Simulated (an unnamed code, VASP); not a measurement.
## Two plane-wave programs on Cu

File INCAR:

```
PREC     = Accurate       # precision mode
ENCUT    = 520            # plane-wave cutoff, eV
EDIFF    = 1E-7           # SCF threshold, eV
ISMEAR   = -1             # smearing method
SIGMA    = 0.6            # smearing width, eV
LREAL    = F              # projectors in reciprocal space
LASPH    = T              # aspherical terms in the spheres
NELM     = 60             # most SCF steps
ALGO     = Normal         # electronic algorithm
ISIF     = 2              # what is computed and relaxed
LWAVE    = F              # write WAVECAR
LCHARG   = F              # write CHGCAR
GGA      = CA             # functional
NBANDS   = 12             # bands
```

The input KPOINTS:

```
Automatic mesh
0
Gamma
  15 15 15
```

Contents of POSCAR:

```
Cu
1.0
    0.0000000000      1.7588202533      1.7588202533
    1.7588202533      0.0000000000      1.7588202533
    1.7588202533      1.7588202533      0.0000000000
Cu
1
Direct
    0.0000000000      0.0000000000      0.0000000000
```

Input for the unnamed code:

```yaml
crystal:
  lattice:
    - [0.0, 1.7588202533, 1.7588202533]
    - [1.7588202533, 0.0, 1.7588202533]
    - [1.7588202533, 1.7588202533, 0.0]
  atoms:
    - { symbol: Cu, position: [0.0, 0.0, 0.0] }
hamiltonian:
  xc: lda
  pseudopotentials:
    kind: paw
    paw:
      Cu: "pseudopotentials/Cu.paw"
basis:
  ecutwfc: 420
  fft_grid_basis: typed
kpoints:
  mp_grid: { grid: [15, 15, 15], shift: [0, 0, 0] }
magnetization:
  spin_polarized: false
scf:
  occupations: { method: fermi_dirac, width: 0.6 }
  lower_state_search: "off"
output:
  stress: true
  write_density: true
  write_potential: true
  elf: true
  volumetric_format: npy
```

Alike in both runs: task single point; functional LDA; k mesh 15 × 15 × 15; occupations fermi-dirac, width 0.6 eV; no spin polarisation.

|  | VASP | unnamed code |
| --- | --- | --- |
| version | VASP 6.6.1 | unnamed code |
| potentials or method | VASP PAW LDA potentials, release 64 (Cu), cutoff 520 eV | plane waves (420 eV) with PAW, scalar-relativistic |
| valence electrons in the cell | 11 | 19 |

The unnamed code gave:

```
pressure (GPa) : 3.5
```

Q: Which values does VASP return?

A: Pressure (GPa): 4.2.

LDA's correlation is that of Perdew and Zunger in VASP and of Perdew and Wang (1992) in the unnamed code. VASP's potentials hold 11 valence electrons a cell and the unnamed code's 19, so a difference there can come from the potentials and not from the codes.

Time and hardware:

- unnamed code: 1.6 s of wall time on 2 threads of an Arm Neoverse N1, started by `dft run input.yaml --threads 2 --pin off --max-ram 5120MiB --backend cpu --events-out ev --progress --plain --runs-dir out`.

Each run was timed once on a host shared with other jobs, which can slow it. A run may also have computed things that aren't shown. The unnamed code was a development build.
